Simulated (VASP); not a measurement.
# SiI (Pm-3m) in VASP: single point with r2SCAN

Aim: the single point of SiI with r2SCAN.

All numbers are computed with VASP 6.6.1; they aren't measurements. Logs are shortened: lines on timing, memory, paths and dates and some standing lists are left out, and cuts for length are marked.

## Step 1: The cell of the first run

It takes space group Pm-3m (No. 221, cubic). Conventional cell: a = 4.025 Å, b = 4.025 Å, c = 4.025 Å, α = 90.00°, β = 90.00°, γ = 90.00°. Si (site symmetry m-3m) has 8 I at 3.49 Å and 6 Si at 4.03 Å within 4.6 Å. I (site symmetry m-3m) has 8 Si at 3.49 Å and 6 I at 4.03 Å within 4.6 Å.

## Step 2: Single point, r2SCAN

Contents of POSCAR:

```
SiI
1.0
    4.0251790000      0.0000000000      0.0000000000
    0.0000000000      4.0251790000      0.0000000000
    0.0000000000      0.0000000000      4.0251790000
Si I
1 1
Direct
    0.5000000000      0.5000000000      0.5000000000
    0.0000000000      0.0000000000      0.0000000000
```

Contents of INCAR.step1:

```
ALGO = Normal ; EDIFF = 1E-5
ENCUT = 550 ; GGA = PE
GGA_COMPAT = F ; ISMEAR = -1
LASPH = T ; LCHARG = F
LREAL = F ; LWAVE = T
NBANDS = 12 ; NELM = 120
PREC = Accurate ; SIGMA = 0.1
```

Contents of INCAR.step2:

```
ALGO = Normal ; EDIFF = 1E-6
ENCUT = 550 ; GGA_COMPAT = F
ISIF = 2 ; ISMEAR = -1
ISTART = 1 ; LASPH = T
LCHARG = F ; LMIXTAU = T
LREAL = F ; LWAVE = F
METAGGA = R2SCAN ; NBANDS = 12
NELM = 120 ; PREC = Accurate
SIGMA = 0.1
```

Contents of KPOINTS:

```
k-points
0
Gamma
  8 8 8
```

Potentials or basis: VASP PAW PBE potentials, release 64 (Si, I).

On the command line:

```
> cat potpaw_PBE.64/Si/POTCAR potpaw_PBE.64/I/POTCAR > POTCAR
> cp INCAR.step1 INCAR
> mpirun -np 1 vasp_std > vasp.out
> cp INCAR.step2 INCAR
> mpirun -np 1 vasp_std > vasp.out
```

OUTCAR:

```text
EDIFF = 1E-6
   ENCUT = 550
   ISIF = 2
   ISMEAR = -1
   ISTART = 1
   LASPH = T
   LREAL = F
   METAGGA = R2SCAN
   NELM = 120
   PREC = Accurate

 ion  position               nearest neighbor table
   1  0.500  0.500  0.500-
   2  0.000  0.000  0.000-

  LATTYP: Found a simple cubic cell.
 ALAT       =     4.0251790000

  Lattice vectors:

 A1 = (   4.0251790000,   0.0000000000,   0.0000000000)
 A2 = (   0.0000000000,   4.0251790000,   0.0000000000)
 A3 = (   0.0000000000,   0.0000000000,   4.0251790000)

Analysis of symmetry for initial positions (statically):
=====================================================================
 Subroutine PRICEL returns:
 Original cell was already a primitive cell.

 Routine SETGRP: Setting up the symmetry group for a
 simple cubic supercell.

 Subroutine GETGRP returns: Found 48 space group operations
 (whereof 48 operations were pure point group operations)
 out of a pool of 48 trial point group operations.

The static configuration has the point symmetry O_h .

Analysis of symmetry for dynamics (positions and initial velocities):
=====================================================================
 Subroutine PRICEL returns:
 Original cell was already a primitive cell.

 Routine SETGRP: Setting up the symmetry group for a
 simple cubic supercell.

 Subroutine GETGRP returns: Found 48 space group operations
 (whereof 48 operations were pure point group operations)
 out of a pool of 48 trial point group operations.

The dynamic configuration has the point symmetry O_h .

 Subroutine INISYM returns: Found 48 space group operations
 (whereof 48 operations are pure point group operations),
 and found     1 'primitive' translations

----------------------------------------------------------------------------------------

                                     Primitive cell

  volume of cell :      65.2162

  direct lattice vectors                    reciprocal lattice vectors
     4.025179000  0.000000000  0.000000000     0.248436157  0.000000000  0.000000000
     0.000000000  4.025179000  0.000000000     0.000000000  0.248436157  0.000000000
     0.000000000  0.000000000  4.025179000     0.000000000  0.000000000  0.248436157

[... 86 lines left out ...]
   NSW    =      0    number of steps for IOM
   IBRION =     -1    ionic relax: 0-MD 1-quasi-New 2-CG
   NFREE  =      0    steps in history (QN), initial steepest desc. (CG)
   ISIF   =      2    stress and relaxation
   ISYM   =      2    0-nonsym 1-usesym 2-fastsym
   POTIM  = 0.5000    time-step for ionic-motion
   TEBEG  =    0.0;   TEEND  =   0.0 temperature during run
   PSTRESS=    0.0 pullay stress
   NELECT =      11.0000    total number of electrons
   NUPDOWN=      -1.0000    fix difference up-down
   EMIN   =  10.00;   EMAX   =-10.00  energy-range for DOS
   EFERMI =   0.00;   METHOD = LEGACY
   ISMEAR =    -1;   SIGMA  =   0.10  broadening in eV -4-tet -1-fermi 0-gaus
   EFERMI_NEDOS =   21; number of points for ismear=-14 and -15
   IALGO  =     38    algorithm
   IMIX   =      4    mixing-type and parameters
     AMIX     =   0.40;   BMIX     =  1.00
     AMIX_MAG =   1.60;   BMIX_MAG =  1.00
  volume/ion in A,a.u.               =      32.61       220.05
  Fermi-wavevector in a.u.,A,eV,Ry     =   0.904525  1.709304 11.131815  0.818165
  Thomas-Fermi vector in A             =   2.027982
   LORBIT       =      0    0 simple, 1 ext, 2 COOP (PROOUT), +10 PAW based schemes
   METAGGA = R2SCAN    functional components
   LHFCALC =     F    Hartree Fock is set to
   AEXX    =    0.0000 exact exchange contribution
   IVDW    =     0    specifies the selected vdW correction
   LEPSILON=     F    determine dielectric tensor
   LRPA    =     F    only Hartree local field effects (RPA)
 non-spin polarized calculation
  energy-cutoff  :      550.00
  volume of cell :       65.22
 maximum number of plane-waves:      1935
 NGX is ok and might be reduce to    32

 number of electron      11.0000002 magnetization

 Free energy of the ion-electron system (eV)
  ---------------------------------------------------
  ext. energy  EPLUGINS =         0.00000000
  ---------------------------------------------------
  free energy    TOTEN  =       -31.15606695 eV

  energy without entropy =      -31.10282322  energy(sigma->0) =      -31.12944508

 E-fermi :   4.6915     XC(G=0):  -9.1368

 val. band max:        4.6488027946   @ k =   0.5000   0.5000   0.2500
 cond. band min:       4.7447951733   @ k =   0.5000   0.2500   0.1250
 fundamental gap:      0.0959923787
 Fermi energy:         4.6915397686

 k-point     1 :       0.0000    0.0000    0.0000
  band No.  band energies     occupation
      1      -9.7117      2.00000
      2      -2.5666      2.00000
      3       1.5711      2.00000
      4       1.5711      2.00000
      5       1.5711      2.00000
      6       7.0997      0.00000
      7       7.0997      0.00000
      8       7.0997      0.00000
      9       8.3446      0.00000
     10       8.3446      0.00000
     11      13.6871      0.00000
     12      13.9787      0.00000
[... 331 lines left out ...]
 k-point    24 :       0.5000    0.3750    0.1250
  band No.  band energies     occupation
      1      -8.8708      2.00000
      2      -2.8601      2.00000
      3      -0.2025      2.00000
      4      -0.0297      2.00000
      5       2.2681      2.00000
      6       5.0409      0.05899
      7       5.7590      0.00005
      8       6.1855      0.00000
      9      10.7603      0.00000
     10      11.3244      0.00000
     11      12.2276      0.00000
     12      12.4417      0.00000

 [... further k-points ...]

------------------------ aborting loop because EDIFF is reached ----------------------------------------

  FORCE on cell =-STRESS in cart. coord.  units (eV):
  Direction    XX          YY          ZZ          XY          YZ          ZX
  --------------------------------------------------------------------------------------
  -------------------------------------------------------------------------------------
  Total       -2.1972402     -2.1972402     -2.1972402      0.0000000      0.0000000     -0.0000000
  in kB      -53.9799561    -53.9799561    -53.9799561      0.0000000      0.0000000     -0.0000000
  external PRESSURE =     -53.9799561 kB  Pullay stress =       0.0000000 kB

 VOLUME and BASIS-vectors are now :
 -----------------------------------------------------------------------------
  energy-cutoff  :      550.00
  volume of cell :       65.22
      direct lattice vectors                 reciprocal lattice vectors
     4.025179000  0.000000000  0.000000000     0.248436157  0.000000000  0.000000000
     0.000000000  4.025179000  0.000000000     0.000000000  0.248436157  0.000000000
     0.000000000  0.000000000  4.025179000     0.000000000  0.000000000  0.248436157

 POSITION                                       TOTAL-FORCE (eV/Angst)
 -----------------------------------------------------------------------------------
      2.01259      2.01259      2.01259         0.000000      0.000000      0.000000
      0.00000      0.00000      0.00000         0.000000      0.000000      0.000000
 -----------------------------------------------------------------------------------
    total drift:                                0.000000      0.000000     -0.000000

  FREE ENERGIE OF THE ION-ELECTRON SYSTEM (eV)
  ---------------------------------------------------
  free  energy   TOTEN  =       -31.1560669492 eV

  energy  without entropy=      -31.1028232168  energy(sigma->0) =      -31.12944508
```

OUTCAR.step1:

```text
EDIFF = 1E-5
   ENCUT = 550
   GGA = PE
   ISMEAR = -1
   LASPH = T
   LREAL = F
[... 579 lines left out ...]
 -----------------------------------------------------------------------------------
      2.01259      2.01259      2.01259         0.000000      0.000000      0.000000
      0.00000      0.00000      0.00000         0.000000      0.000000      0.000000
 -----------------------------------------------------------------------------------
    total drift:                                0.000000      0.000000     -0.000000

  FREE ENERGIE OF THE ION-ELECTRON SYSTEM (eV)
  ---------------------------------------------------
  free  energy   TOTEN  =        -5.0790660284 eV

  energy  without entropy=       -5.0252178363  energy(sigma->0) =       -5.05214193
```

Run time: 64 s. Hardware: 1 thread of Intel Xeon (Emerald Rapids), shared host; peak memory 0.2 GiB.

What came out:

* Free energy: -31.1561 eV
* Pressure: -5.4 GPa
* Band gap on the k mesh: zero (an odd number of electrons rules out a gap without spin polarisation)

Levels at points of the mesh, in eV from the Fermi level:
```csv
k point,band 1,band 2,band 3,band 4,band 5,band 6,band 7,band 8,band 9,band 10
"(0.00, 0.00, 0.00)",-14.40,-7.26,-3.12,-3.12,-3.12,2.41,2.41,2.41,3.65,3.65
"(0.50, 0.00, 0.00)",-13.90,-8.59,-2.40,-2.30,-2.30,-0.98,0.75,0.75,5.90,5.95
"(0.50, 0.50, 0.00)",-13.55,-7.34,-5.29,-5.29,-1.90,1.38,1.66,1.66,5.31,6.01
"(0.50, 0.50, 0.50)",-13.25,-6.71,-4.11,-4.11,-4.11,-1.58,-1.58,-1.58,10.93,10.93
```

Caveat: the cell stands under tension; the PAW data sets were made with another functional, which shifts forces and pressure a little; spin-orbit coupling is left out, which moves the levels of the heavy elements; an odd number of electrons without spin polarisation forces a metal; a magnetic or distorted state may lie lower.

The gap in the log of VASP goes by the Fermi energy; the results here count the filled bands.